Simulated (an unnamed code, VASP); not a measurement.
## One calculation of Bi2Te3, two programs

```
Bi Te
1.0
     2.25016    1.32792   10.18297
    -2.13584    1.30599   10.16104
     0.03817   -2.48143   10.15301
Bi Te
2 3
Direct
  0.40000 0.40000 0.40000
  0.60000 0.60000 0.60000
  0.00000 0.00000 0.00000
  0.20950 0.20950 0.20950
  0.79050 0.79050 0.79050
```

Change from the starting cell: equal xy, yz and zx shear strains of +1 %, PAW files.

Alike in both runs: task electric field gradients; functional PBEsol; k mesh 7 × 7 × 7; occupations fermi-dirac, width 0.08 eV; no spin polarisation.

|  | VASP | unnamed code |
| --- | --- | --- |
| version | VASP 6.6.1 | unnamed code |
| potentials or method | VASP PAW PBE potentials, release 64 (Bi_d, Te) | PAW with the unnamed code's default frozen-core files, scalar-relativistic |
| plane-wave cutoff (eV) | 520 | 420 |
| valence electrons in the cell | 48 | 78 |

|  | VASP | unnamed code | unnamed code less VASP |
| --- | --- | --- | --- |
| pressure (GPa) | -0.6 | -0.6 | -0.02 |
| traceless stress, the component that is largest in VASP (GPa) | -0.53 | -0.53 | +0.001 |
| rms of the force components (eV/Å) | 0.047 | 0.053 | +0.0058 |
| size of Vzz on the site where it differs most (V/Å²) | 93.1 | 98.2 | +5.13 |

VASP's potentials were made for PBE, not for PBEsol. Atom by atom the forces differ by 0.007 eV/Å (rms over components). The functional is the same, so the differences come from potentials, cutoffs and numerics. VASP's potentials hold 48 valence electrons a cell and the unnamed code's 78, so a difference there can come from the potentials and not from the codes.

Neither program's run includes spin-orbit coupling.

Run times:

|  | VASP | unnamed code |
| --- | --- | --- |
| wall time | not given | 18 s |
| run on | 4 cores (one MPI rank each) | 2 threads |
| processor | Intel Xeon Platinum 8375C (Ice Lake) | Intel Xeon 6975P-C (Granite Rapids) |
| launch command | `mpirun -np 4 vasp_std > vasp.out` | `dft run input.yaml --threads 2 --pin off --max-ram 8192MiB --backend cpu --events-out ev --progress --plain --runs-dir out` |

Each run was timed once on a host shared with other jobs, which can slow it. A run may also have computed things that aren't shown. The unnamed code was a development build. These times show the scale of the cost.
